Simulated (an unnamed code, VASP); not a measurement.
# One calculation of HgTe, two programs

```
Hg Te
1.0
     4.64244    0.00600   -0.00079
    -2.31603    3.97189   -0.01288
    -0.00177   -0.03433   10.34840
Hg Te
3 3
Direct
  0.29206 0.28048 0.99477
  0.99329 0.68827 0.65326
  0.72694 0.97788 0.33837
  0.48695 0.47550 0.47800
  0.99824 0.51832 0.17566
  0.49915 0.98264 0.83729
```

Change from the starting cell: kmesh displaced: [4, 4, 2] Gamma-centred.

Alike in both runs: task single point; functional PBE; k mesh 4 × 4 × 2; occupations gaussian, width 0.02 eV; no spin polarisation.

```csv
,VASP,unnamed code
version,VASP 6.6.1,unnamed code
potentials or method,"VASP PAW PBE potentials, release 64 (Hg, Te), cutoff 520 eV","scalar-relativistic, plane waves, PAW"
valence electrons in the cell,54,108
```

|  | VASP | unnamed code | unnamed code less VASP |
| --- | --- | --- | --- |
| gap on the k mesh at the Fermi level (eV) | 0.38 | 0.39 | +0.009 |
| least direct gap on the mesh (eV) | 0.98 | 0.99 | +0.015 |
| pressure (GPa) | 3.5 | 3.4 | -0.16 |
| traceless stress, the component that is largest in VASP (GPa) | -2.33 | -2.29 | +0.043 |
| rms of the force components (eV/Å) | 1.019 | 0.999 | -0.0206 |

Atom by atom the forces differ by 0.026 eV/Å (rms over components). VASP's potentials hold 54 valence electrons a cell and the unnamed code's 108, so a difference there can come from the potentials and not from the codes.

Neither program's run includes spin-orbit coupling.

Run times:

- unnamed code: 40 s of wall time on 1 thread of an AMD EPYC (Zen 3), started by `dft run input.yaml --threads 1 --pin off --max-ram 2560MiB --backend cpu --events-out ev --progress --plain --runs-dir out`.

Each run was timed once on a host shared with other jobs, which can slow it. A time includes anything else that the run computed. The unnamed code was a development build.
